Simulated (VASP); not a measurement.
# AlNi (Pm-3m) in VASP: single point with PBE

Aim: the single point of AlNi with PBE.

Everything below comes from runs of VASP 6.6.1. Logs are shortened: lines on timing, memory, paths and dates and some standing lists are left out, and cuts for length are marked.

## Step 1: The cell of the first run

The structure is cubic, space group Pm-3m (No. 221). The conventional cell has a = 2.893 Å, b = 2.893 Å, c = 2.893 Å, α = 90.00°, β = 90.00°, γ = 90.00°. Ni (site symmetry m-3m) has 8 Al at 2.51 Å and 6 Ni at 2.89 Å within 3.3 Å. Al (site symmetry m-3m) has 8 Ni at 2.51 Å and 6 Al at 2.89 Å within 3.3 Å.

## Step 2: Single point, PBE

INCAR reads:

```
  PREC = Accurate
  ENCUT = 600
  EDIFF = 1E-6
  ISMEAR = 0
  SIGMA = 0.1
  LREAL = F
  LASPH = T
  NELM = 120
  ALGO = Normal
  ISIF = 2
  LWAVE = F
  LCHARG = F
  GGA = PE
  NBANDS = 14
  GGA_COMPAT = F
```

KPOINTS reads:

```
Automatic mesh
0
Gamma
  14 14 14
```

POSCAR reads:

```
AlNi
1.0
    2.8927730350      0.0000000000      0.0000000000
    0.0000000000      2.8927730350      0.0000000000
    0.0000000000      0.0000000000      2.8927730350
Ni Al
1 1
Direct
    0.0000000000      0.0000000000      0.0000000000
    0.5000000000      0.5000000000      0.5000000000
```

Potentials or basis: VASP PAW PBE potentials, release 64 (Ni, Al).

Command:

```bash
cat potpaw_PBE.64/Ni/POTCAR potpaw_PBE.64/Al/POTCAR > POTCAR
mpirun -np 1 vasp_std > vasp.out
```

OUTCAR:

```text
PREC = Accurate
   ENCUT = 600
   EDIFF = 1E-6
   ISMEAR = 0
   LREAL = F
   LASPH = T
   NELM = 120
   ISIF = 2
   GGA = PE

 ion  position               nearest neighbor table
   1  0.000  0.000  0.000-   2 2.51   2 2.51   2 2.51   2 2.51   2 2.51   2 2.51   2 2.51   2 2.51

   2  0.500  0.500  0.500-   1 2.51   1 2.51   1 2.51   1 2.51   1 2.51   1 2.51   1 2.51   1 2.51

  LATTYP: Found a simple cubic cell.
 ALAT       =     2.8927730350

  Lattice vectors:

 A1 = (   2.8927730350,   0.0000000000,   0.0000000000)
 A2 = (   0.0000000000,   2.8927730350,   0.0000000000)
 A3 = (   0.0000000000,   0.0000000000,   2.8927730350)

Analysis of symmetry for initial positions (statically):
=====================================================================
 Subroutine PRICEL returns:
 Original cell was already a primitive cell.

 Routine SETGRP: Setting up the symmetry group for a
 simple cubic supercell.

 Subroutine GETGRP returns: Found 48 space group operations
 (whereof 48 operations were pure point group operations)
 out of a pool of 48 trial point group operations.

The static configuration has the point symmetry O_h .

Analysis of symmetry for dynamics (positions and initial velocities):
=====================================================================
 Subroutine PRICEL returns:
 Original cell was already a primitive cell.

 Routine SETGRP: Setting up the symmetry group for a
 simple cubic supercell.

 Subroutine GETGRP returns: Found 48 space group operations
 (whereof 48 operations were pure point group operations)
 out of a pool of 48 trial point group operations.

The dynamic configuration has the point symmetry O_h .

 Subroutine INISYM returns: Found 48 space group operations
 (whereof 48 operations are pure point group operations),
 and found     1 'primitive' translations

----------------------------------------------------------------------------------------

                                     Primitive cell

  volume of cell :      24.2071

  direct lattice vectors                    reciprocal lattice vectors
     2.892773035  0.000000000  0.000000000     0.345689063  0.000000000  0.000000000
     0.000000000  2.892773035  0.000000000     0.000000000  0.345689063  0.000000000
     0.000000000  0.000000000  2.892773035     0.000000000  0.000000000  0.345689063

  length of vectors
     2.892773035  2.892773035  2.892773035     0.345689063  0.345689063  0.345689063

[... 90 lines left out ...]
   PSTRESS=    0.0 pullay stress
   NELECT =      13.0000    total number of electrons
   NUPDOWN=      -1.0000    fix difference up-down
   EMIN   =  10.00;   EMAX   =-10.00  energy-range for DOS
   EFERMI =   0.00;   METHOD = LEGACY
   ISMEAR =     0;   SIGMA  =   0.10  broadening in eV -4-tet -1-fermi 0-gaus
   EFERMI_NEDOS =   21; number of points for ismear=-14 and -15
   IALGO  =     38    algorithm
   IMIX   =      4    mixing-type and parameters
     AMIX     =   0.40;   BMIX     =  1.00
     AMIX_MAG =   1.60;   BMIX_MAG =  1.00
  volume/ion in A,a.u.               =      12.10        81.68
  Fermi-wavevector in a.u.,A,eV,Ry     =   1.330684  2.514628 24.092105  1.770720
  Thomas-Fermi vector in A             =   2.459752
   LORBIT       =      0    0 simple, 1 ext, 2 COOP (PROOUT), +10 PAW based schemes
   GGA     = PE    functional components
   LHFCALC =     F    Hartree Fock is set to
   AEXX    =    0.0000 exact exchange contribution
   IVDW    =     0    specifies the selected vdW correction
   LEPSILON=     F    determine dielectric tensor
   LRPA    =     F    only Hartree local field effects (RPA)
 non-spin polarized calculation
 Gauss-broadening in eV      SIGMA  =   0.10
  energy-cutoff  :      600.00
  volume of cell :       24.21
 maximum number of plane-waves:       840
 NGX is ok and might be reduce to    24

 number of electron      13.0000013 magnetization

 Free energy of the ion-electron system (eV)
  ---------------------------------------------------
  ext. energy  EPLUGINS =         0.00000000
  ---------------------------------------------------
  free energy    TOTEN  =       -10.53936598 eV

  energy without entropy =      -10.53423382  energy(sigma->0) =      -10.53679990

 E-fermi :   9.8348     XC(G=0): -11.9896

 val. band max:        9.8242736791   @ k =   0.3571   0.1429   0.1429
 cond. band min:       9.8693172060   @ k =   0.3571   0.2857   0.0714
 fundamental gap:      0.0450435270
 Fermi energy:         9.8348280354

 k-point     1 :       0.0000    0.0000    0.0000
  band No.  band energies     occupation
      1      -1.1836      2.00000
      2       6.6978      2.00000
      3       6.6978      2.00000
      4       8.3492      2.00000
      5       8.3492      2.00000
      6       8.3492      2.00000
      7      15.3131      0.00000
      8      15.3131      0.00000
      9      15.3131      0.00000
     10      17.9504      0.00000
     11      17.9504      0.00000
     12      23.3887      0.00000
     13      30.6498      0.00000
     14      30.6498      0.00000
[... 377 lines left out ...]
      1       1.8280      2.00000
      2       5.6783      2.00000
      3       7.0644      2.00000
      4       7.5874      2.00000
      5       7.8310      2.00000
      6       8.1628      2.00000
      7       9.7561      1.73463
      8      13.5582      0.00000
      9      17.6394      0.00000
     10      18.9226      0.00000
     11      21.3113      0.00000
     12      23.5881      0.00000
     13      25.8355      0.00000
     14      27.3108      0.00000

 [... further k-points ...]

------------------------ aborting loop because EDIFF is reached ----------------------------------------

  FORCE on cell =-STRESS in cart. coord.  units (eV):
  Direction    XX          YY          ZZ          XY          YZ          ZX
  --------------------------------------------------------------------------------------
  -------------------------------------------------------------------------------------
  Total       -0.0002165     -0.0002165     -0.0002165      0.0000000      0.0000000     -0.0000000
  in kB       -0.0143291     -0.0143291     -0.0143291      0.0000000      0.0000000     -0.0000000
  external PRESSURE =      -0.0143291 kB  Pullay stress =       0.0000000 kB

 VOLUME and BASIS-vectors are now :
 -----------------------------------------------------------------------------
  energy-cutoff  :      600.00
  volume of cell :       24.21
      direct lattice vectors                 reciprocal lattice vectors
     2.892773035  0.000000000  0.000000000     0.345689063  0.000000000  0.000000000
     0.000000000  2.892773035  0.000000000     0.000000000  0.345689063  0.000000000
     0.000000000  0.000000000  2.892773035     0.000000000  0.000000000  0.345689063

 POSITION                                       TOTAL-FORCE (eV/Angst)
 -----------------------------------------------------------------------------------
      0.00000      0.00000      0.00000         0.000000      0.000000      0.000000
      1.44639      1.44639      1.44639         0.000000      0.000000      0.000000
 -----------------------------------------------------------------------------------
    total drift:                                0.000000      0.000000      0.000000

  FREE ENERGIE OF THE ION-ELECTRON SYSTEM (eV)
  ---------------------------------------------------
  free  energy   TOTEN  =       -10.5393659801 eV

  energy  without entropy=      -10.5342338188  energy(sigma->0) =      -10.53679990
```

OSZICAR:

```text
N       E                     dE             d eps       ncg     rms          rms(c)
DAV:   1     0.447334275416E+02    0.44733E+02   -0.59509E+03  3440   0.109E+03
DAV:   2    -0.997110020476E+01   -0.54705E+02   -0.49473E+02  3606   0.192E+02
DAV:   3    -0.119306521561E+02   -0.19596E+01   -0.19416E+01  4212   0.399E+01
DAV:   4    -0.119580642331E+02   -0.27412E-01   -0.27404E-01  4120   0.421E+00
DAV:   5    -0.119588831232E+02   -0.81889E-03   -0.81887E-03  4262   0.803E-01    0.118E+01
DAV:   6    -0.138759490699E+02   -0.19171E+01   -0.45859E+01  3924   0.939E+01    0.157E+01
DAV:   7    -0.105655576169E+02    0.33104E+01   -0.13595E+01  3972   0.564E+01    0.100E+00
DAV:   8    -0.105529203609E+02    0.12637E-01   -0.28683E-01  4278   0.563E+00    0.973E-01
DAV:   9    -0.105396874289E+02    0.13233E-01   -0.44584E-02  4280   0.273E+00    0.187E-01
DAV:  10    -0.105393663121E+02    0.32112E-03   -0.15757E-03  4666   0.531E-01    0.680E-02
DAV:  11    -0.105393668485E+02   -0.53633E-06   -0.43170E-05  4044   0.517E-02    0.120E-02
DAV:  12    -0.105393659801E+02    0.86840E-06   -0.23282E-06  3490   0.219E-02
   1 F= -.10539366E+02 E0= -.10536800E+02  d E =-.513216E-02
```

stdout:

```text
POSCAR found type information on POSCAR NiAl
 POSCAR found :  2 types and       2 ions
 scaLAPACK will be used
 LDA part: xc-table for (Slater+PW92), standard interpolation
 POSCAR, INCAR and KPOINTS ok, starting setup
 FFT: planning ... GRIDC
 FFT: planning ... GRID_SOFT
 FFT: planning ... GRID
 WAVECAR not read
 entering main loop
```

It took 27 s on 1 thread of Intel Xeon 8481C, shared host; peak memory 0.17 GiB.

What came out:

* Free energy: -10.5394 eV
* Pressure: 0.0 GPa
* Band gap on the k mesh: zero (an odd number of electrons rules out a gap without spin polarisation)

Spin polarisation is off, so any magnetic state and its effect on volume and gap are missing.

The gap in the log of VASP goes by the Fermi energy; the results here count the filled bands.